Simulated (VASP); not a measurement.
A run of VASP 6.6.1:

File INCAR:

```
SYSTEM = CaInH3
ALGO = Normal ; EDIFF = 1E-6
ENCUT = 500 ; GGA = PE
GGA_COMPAT = .False. ; ISIF = 2
ISMEAR = 0 ; LASPH = .True.
LCHARG = .True. ; LELF = .True.
LREAL = .False. ; LVHAR = .True.
LWAVE = .False. ; NBANDS = 37
NELM = 120 ; PREC = Accurate
SIGMA = 0.1
```

Contents of KPOINTS:

```
k-points
0
Gamma
  12 12 6
  0 0 0
```

The input POSCAR:

```
CaInH3
1.0
    4.8093408089      0.0000000000      0.0000000000
   -2.4046704045      4.1650113160      0.0000000000
    0.0000000000      0.0000000000      7.0104520034
Ca In H
2 2 6
Direct
    0.3333333333      0.6666666667      0.7500000000
    0.6666666667      0.3333333333      0.2500000000
    0.0000000000      0.0000000000      0.0000000000
    0.0000000000      0.0000000000      0.5000000000
    0.8385730296      0.6771460593      0.7500000000
    0.3228539407      0.1614269704      0.7500000000
    0.8385730296      0.1614269704      0.7500000000
    0.1614269704      0.3228539407      0.2500000000
    0.6771460593      0.8385730296      0.2500000000
    0.1614269704      0.8385730296      0.2500000000
```

Potentials or basis: VASP PAW PBE potentials, release 64 (Ca_sv, In_d, H).

Launch:

```bash
$ cat potpaw_PBE.64/Ca_sv/POTCAR potpaw_PBE.64/In_d/POTCAR potpaw_PBE.64/H/POTCAR > POTCAR
$ mpirun -np 1 vasp_std > vasp.out
```

Hardware: 1 thread of Intel(R) Xeon(R) 6975P-C (Granite Rapids), on a shared host.

Question: Estimate the wall time of this run.

Answer: Wall time 9.3 min on 1 thread of Intel(R) Xeon(R) 6975P-C (Granite Rapids), on a shared host, peak memory 0.46 GiB. Counts: scf iterations 15, k points 76.
